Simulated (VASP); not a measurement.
# SnO: single point with PBE+D3(BJ)

System: SnO, a slab with vacuum.

```xyz
8
Lattice="3.8202 0.0003 0.0000 -0.0003 3.8202 0.0000 0.0000 0.0000 22.2261" Properties=species:S:1:pos:R:3 pbc="T T T"
Sn    3.8196    3.8202    4.5000
Sn    1.9097    1.9100    6.8630
Sn    3.8196    3.8202   10.7130
Sn    1.9097    1.9100   13.0761
O     3.8198    1.9102    5.6815
O     1.9096    3.8201    5.6815
O     3.8198    1.9102   11.8946
O     1.9096    3.8201   11.8946
```

This cell differs from its parent crystal: layers slid over each other.

- Program: VASP 6.6.1
- Task: single point
- Functional: PBE
- Dispersion: D3(BJ)
- Potentials or basis: VASP PAW PBE potentials, release 64 (Sn_d, O)
- Cutoff: 520 eV
- k mesh: 7 × 7 × 1
- Occupations: gaussian, width 0.05 eV
- Spin: no spin polarisation
- Dipole correction: yes
- Further INCAR settings: ALGO = Normal; EDIFF = 1e-06; NBANDS = 50; NELMDL = -8

| Quantity | Value |
| --- | --- |
| Largest force | 0.200 eV/Å |
| Band gap on the k mesh | 2.49 eV (least direct gap 2.53 eV) |
| Dispersion energy per atom | -0.159 eV |

Forces in eV/Å, atoms in the order of the input:
```
Sn   0.000  0.000 -0.071
Sn   0.000  0.000  0.200
Sn   0.000  0.000 -0.200
Sn   0.000  0.000  0.071
O    0.000  0.000  0.019
O    0.000  0.000  0.019
O    0.000  0.000 -0.019
O    0.000  0.000 -0.019
```

Levels at points of the mesh, in eV from the valence-band top:
| k point | band 36 | band 37 | band 38 | band 39 | band 40 | band 41 | band 42 | band 43 | band 44 | band 45 |
| --- | --- | --- | --- | --- | --- | --- | --- | --- | --- | --- |
| (0.00, 0.00, 0.00) | -2.00 | -2.00 | -2.00 | -0.69 | -0.02 | 2.51 | 2.81 | 2.82 | 3.93 | 4.84 |

Run time: 8.1 min on 1 thread of Oxide Virtual Turin-like Processor (shared host), peak memory 0.36 GiB.

Caveat: the cell differs from its parent crystal (layers slid over each other); spin-orbit coupling is left out, which moves the levels of the heavy elements.
